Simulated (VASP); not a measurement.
# TaN (P-6m2) in VASP: single point with r2SCAN+rVV10

Aim: the single point of TaN with r2SCAN+rVV10.

Everything below comes from runs of VASP 6.6.1. Logs are shortened: lines on timing, memory, paths and dates and some standing lists are left out, and cuts for length are marked.

**1. The cell of the first run**

The structure is hexagonal, space group P-6m2 (No. 187). The conventional cell has a = 2.930 Å, b = 2.930 Å, c = 2.880 Å, α = 90.00°, β = 90.00°, γ = 120.00°. Ta (site symmetry -6m2) has 6 N at 2.22 Å and 8 Ta at 2.88 to 2.93 Å within 3.0 Å. Within 3.0 Å of N (site symmetry -6m2) lie 6 Ta at 2.22 Å and 8 N at 2.88 to 2.93 Å.

**2. Single point, r2SCAN+rVV10**

Contents of POSCAR:

```
TaN
1.0
    2.9299740630      0.0000000000      0.0000000000
   -1.4649870315      2.5374319710      0.0000000000
    0.0000000000      0.0000000000      2.8799400549
Ta N
1 1
Direct
    0.0000000000      0.0000000000      0.0000000000
    0.3333333333      0.6666666667      0.5000000000
```

Contents of INCAR.step1:

```
SYSTEM = TaN
  ALGO = Normal
  EDIFF = 1E-5
  ENCUT = 660
  GGA = PE
  GGA_COMPAT = .False.
  ISMEAR = 0
  LASPH = .True.
  LCHARG = .False.
  LREAL = .False.
  LWAVE = .True.
  NBANDS = 15
  NELM = 120
  PREC = Accurate
  SIGMA = 0.1
```

Contents of INCAR.step2:

```
SYSTEM = TaN
  ALGO = Normal
  BPARAM = 11.95
  CPARAM = 0.0093
  EDIFF = 1E-6
  ENCUT = 660
  GGA_COMPAT = .False.
  ISIF = 2
  ISMEAR = 0
  ISTART = 1
  IVDW_NL = 2
  LASPH = .True.
  LCHARG = .True.
  LELF = .True.
  LMIXTAU = .True.
  LREAL = .False.
  LUSE_VDW = .True.
  LVHAR = .True.
  LWAVE = .False.
  METAGGA = R2SCAN
  NBANDS = 15
  NELM = 120
  PREC = Accurate
  SIGMA = 0.1
```

Contents of KPOINTS:

```
k-points
0
Gamma
  18 18 14
  0 0 0
```

Potentials or basis: VASP PAW PBE potentials, release 64 (Ta_pv, N).

On the command line:

```sh
> cat potpaw_PBE.64/Ta_pv/POTCAR potpaw_PBE.64/N/POTCAR > POTCAR
> cp INCAR.step1 INCAR
> mpirun -np 1 vasp_std > vasp.out
> cp INCAR.step2 INCAR
> mpirun -np 1 vasp_std > vasp.out
```

OUTCAR:

```text
SYSTEM = TaN
   BPARAM = 11.95
   EDIFF = 1E-6
   ENCUT = 660
   ISIF = 2
   ISMEAR = 0
   ISTART = 1
   IVDW_NL = 2
   LASPH = .True.
   LREAL = .False.
   METAGGA = R2SCAN
   NELM = 120
   PREC = Accurate

 ion  position               nearest neighbor table
   1  0.000  0.000  0.000-   2 2.22   2 2.22   2 2.22   2 2.22   2 2.22   2 2.22
   2  0.333  0.667  0.500-   1 2.22   1 2.22   1 2.22   1 2.22   1 2.22   1 2.22

  LATTYP: Found a hexagonal cell.
 ALAT       =     2.9299740630
 C/A-ratio  =     0.9829233956

  Lattice vectors:

 A1 = (   2.9299740630,   0.0000000000,   0.0000000000)
 A2 = (  -1.4649870315,   2.5374319710,   0.0000000000)
 A3 = (   0.0000000000,   0.0000000000,   2.8799400549)

Analysis of symmetry for initial positions (statically):
=====================================================================
 Subroutine PRICEL returns:
 Original cell was already a primitive cell.

 Routine SETGRP: Setting up the symmetry group for a
 hexagonal supercell.

 Subroutine GETGRP returns: Found 12 space group operations
 (whereof 12 operations were pure point group operations)
 out of a pool of 24 trial point group operations.

The static configuration has the point symmetry D_3h.

Analysis of symmetry for dynamics (positions and initial velocities):
=====================================================================
 Subroutine PRICEL returns:
 Original cell was already a primitive cell.

 Routine SETGRP: Setting up the symmetry group for a
 hexagonal supercell.

 Subroutine GETGRP returns: Found 12 space group operations
 (whereof 12 operations were pure point group operations)
 out of a pool of 24 trial point group operations.

The dynamic configuration has the point symmetry D_3h.

 Subroutine INISYM returns: Found 12 space group operations
 (whereof 12 operations are pure point group operations),
 and found     1 'primitive' translations

----------------------------------------------------------------------------------------

                                     Primitive cell

  volume of cell :      21.4112

  direct lattice vectors                    reciprocal lattice vectors
     2.929974063  0.000000000  0.000000000     0.341299950  0.197049618  0.000000000
    -1.464987031  2.537431971  0.000000000     0.000000000  0.394099236  0.000000000
     0.000000000  0.000000000  2.879940055     0.000000000  0.000000000  0.347229450

  length of vectors
     2.929974063  2.929974063  2.879940055     0.394099236  0.394099236  0.347229450

[... 87 lines left out ...]
   ISYM   =      2    0-nonsym 1-usesym 2-fastsym
   POTIM  = 0.5000    time-step for ionic-motion
   TEBEG  =    0.0;   TEEND  =   0.0 temperature during run
   PSTRESS=    0.0 pullay stress
   NELECT =      16.0000    total number of electrons
   NUPDOWN=      -1.0000    fix difference up-down
   EMIN   =  10.00;   EMAX   =-10.00  energy-range for DOS
   EFERMI =   0.00;   METHOD = LEGACY
   ISMEAR =     0;   SIGMA  =   0.10  broadening in eV -4-tet -1-fermi 0-gaus
   EFERMI_NEDOS =   21; number of points for ismear=-14 and -15
   IALGO  =     38    algorithm
   IMIX   =      4    mixing-type and parameters
     AMIX     =   0.40;   BMIX     =  1.00
     AMIX_MAG =   1.60;   BMIX_MAG =  1.00
  volume/ion in A,a.u.               =      10.71        72.25
  Fermi-wavevector in a.u.,A,eV,Ry     =   1.485597  2.807371 30.028028  2.206998
  Thomas-Fermi vector in A             =   2.598989
   LORBIT       =      0    0 simple, 1 ext, 2 COOP (PROOUT), +10 PAW based schemes
   METAGGA = R2SCAN    functional components
   LHFCALC =     F    Hartree Fock is set to
   AEXX    =    0.0000 exact exchange contribution
   IVDW_NL    =     2    kernel type
   BPARAM     =11.9500
   IVDW    =     0    specifies the selected vdW correction
   LEPSILON=     F    determine dielectric tensor
   LRPA    =     F    only Hartree local field effects (RPA)
 non-spin polarized calculation
 Gauss-broadening in eV      SIGMA  =   0.10
  energy-cutoff  :      660.00
  volume of cell :       21.41
 maximum number of plane-waves:       846
 NGX is ok and might be reduce to    28

 number of electron      15.9999999 magnetization

 Free energy of the ion-electron system (eV)
  ---------------------------------------------------
  ext. energy  EPLUGINS =         0.00000000
  ---------------------------------------------------
  free energy    TOTEN  =       -60.16738868 eV

  energy without entropy =      -60.16714320  energy(sigma->0) =      -60.16726594

 E-fermi :   8.2770     XC(G=0): -14.4148

 val. band max:        8.2450938638   @ k =   0.0000   0.0000   0.4286
 cond. band min:       8.3062749684   @ k =   0.0556   0.0000   0.5000
 fundamental gap:      0.0611811046
 Fermi energy:         8.2769930456

 k-point     1 :       0.0000    0.0000    0.0000
  band No.  band energies     occupation
      1     -27.8251      2.00000
      2     -27.5548      2.00000
      3     -27.5548      2.00000
      4     -10.5851      2.00000
      5       3.4328      2.00000
      6       3.4328      2.00000
      7       3.8432      2.00000
      8       5.1130      2.00000
      9      10.8135      0.00000
     10      12.0596      0.00000
     11      12.0596      0.00000
     12      12.5500      0.00000
     13      12.5500      0.00000
     14      18.9294      0.00000
[... 401 lines left out ...]
      2     -27.8781      2.00000
      3     -27.6724      2.00000
      4      -8.2585      2.00000
      5      -0.1712      2.00000
      6       2.8341      2.00000
      7       3.7798      2.00000
      8       5.8359      2.00000
      9      10.8049      0.00000
     10      11.4903      0.00000
     11      13.0803      0.00000
     12      14.7145      0.00000
     13      17.3994      0.00000
     14      18.9246      0.00000
     15      21.2751      0.00000

 [... further k-points ...]
[... 5 lines left out ...]
  --------------------------------------------------------------------------------------
  -------------------------------------------------------------------------------------
  Total        0.2982206      0.2982206      0.3287183      0.0000000     -0.0000000      0.0000000
  in kB       22.3154989     22.3154989     24.5976029      0.0000000     -0.0000000      0.0000000
  external PRESSURE =      23.0762003 kB  Pullay stress =       0.0000000 kB

 VOLUME and BASIS-vectors are now :
 -----------------------------------------------------------------------------
  energy-cutoff  :      660.00
  volume of cell :       21.41
      direct lattice vectors                 reciprocal lattice vectors
     2.929974063  0.000000000  0.000000000     0.341299950  0.197049618  0.000000000
    -1.464987031  2.537431971  0.000000000     0.000000000  0.394099236  0.000000000
     0.000000000  0.000000000  2.879940055     0.000000000  0.000000000  0.347229450

 POSITION                                       TOTAL-FORCE (eV/Angst)
 -----------------------------------------------------------------------------------
      0.00000      0.00000      0.00000        -0.000000      0.000000      0.000000
     -0.00000      1.69162      1.43997         0.000000      0.000000      0.000000
 -----------------------------------------------------------------------------------
    total drift:                                0.000000     -0.000000     -0.000000

  FREE ENERGIE OF THE ION-ELECTRON SYSTEM (eV)
  ---------------------------------------------------
  free  energy   TOTEN  =       -60.1673886816 eV

  energy  without entropy=      -60.1671431969  energy(sigma->0) =      -60.16726594
```

OUTCAR.step1:

```text
SYSTEM = TaN
   EDIFF = 1E-5
   ENCUT = 660
   GGA = PE
   ISMEAR = 0
   LASPH = .True.
   LREAL = .False.
[... 654 lines left out ...]
      0.00000      0.00000      0.00000         0.000000     -0.000000      0.000000
     -0.00000      1.69162      1.43997        -0.000000      0.000000      0.000000
 -----------------------------------------------------------------------------------
    total drift:                                0.000000     -0.000000     -0.000000

  FREE ENERGIE OF THE ION-ELECTRON SYSTEM (eV)
  ---------------------------------------------------
  free  energy   TOTEN  =       -22.4393307832 eV

  energy  without entropy=      -22.4390821153  energy(sigma->0) =      -22.43920645
```

OSZICAR.step1:

```text
N       E                     dE             d eps       ncg     rms          rms(c)
DAV:   1     0.110911422704E+03    0.11091E+03   -0.99122E+03  8880   0.133E+03
DAV:   2    -0.212278050203E+02   -0.13214E+03   -0.12500E+03 10707   0.350E+02
DAV:   3    -0.249566624995E+02   -0.37289E+01   -0.37021E+01 10455   0.576E+01
DAV:   4    -0.249741342519E+02   -0.17472E-01   -0.17467E-01 11337   0.432E+00
DAV:   5    -0.249742218252E+02   -0.87573E-04   -0.87570E-04 10364   0.291E-01    0.237E+01
DAV:   6    -0.225128278186E+02    0.24614E+01   -0.40110E+00 11824   0.249E+01    0.987E+00
DAV:   7    -0.224671819164E+02    0.45646E-01   -0.64001E-01  9713   0.648E+00    0.705E+00
DAV:   8    -0.224497333141E+02    0.17449E-01   -0.16466E-01 11099   0.358E+00    0.188E+00
DAV:   9    -0.224393037860E+02    0.10430E-01   -0.20051E-02 10385   0.127E+00    0.181E-01
DAV:  10    -0.224394125925E+02   -0.10881E-03   -0.14056E-03 10805   0.403E-01    0.129E-01
DAV:  11    -0.224393319567E+02    0.80636E-04   -0.11119E-04 10770   0.117E-01    0.194E-02
DAV:  12    -0.224393307832E+02    0.11735E-05   -0.13291E-05  7789   0.318E-02
   1 F= -.22439331E+02 E0= -.22439206E+02  d E =-.248668E-03
```

Wall time 8.1 min (1 thread of Intel Xeon 8481C, shared host); peak memory 0.36 GiB.

What came out:

| Item | Value |
| --- | --- |
| Free energy | -60.1674 eV |
| Pressure | 2.3 GPa |
| Band gap on the k mesh | zero (bands 8 and 9 overlap by 0.26 eV) |

Levels at points of the mesh, in eV from the Fermi level:
```tsv
k point	band 4	band 5	band 6	band 7	band 8	band 9	band 10	band 11	band 12	band 13
(0.00, 0.00, 0.00)	-18.86	-4.84	-4.84	-4.43	-3.16	2.54	3.78	3.78	4.27	4.27
(0.50, 0.00, 0.00)	-16.55	-8.66	-5.50	-3.64	-3.41	3.24	4.22	5.52	5.58	7.94
(0.00, 0.00, 0.50)	-16.19	-9.78	-3.98	-3.98	-0.08	-0.08	2.39	3.65	3.65	8.92
(0.50, 0.00, 0.50)	-16.88	-7.68	-6.50	-5.97	-0.52	4.52	5.56	6.17	7.54	10.61
```

Caveat: the PAW data sets were made with another functional, which shifts forces and pressure a little; spin-orbit coupling is left out, which moves the levels of the heavy elements.

The gap in the log of VASP goes by the Fermi energy; the results here count the filled bands.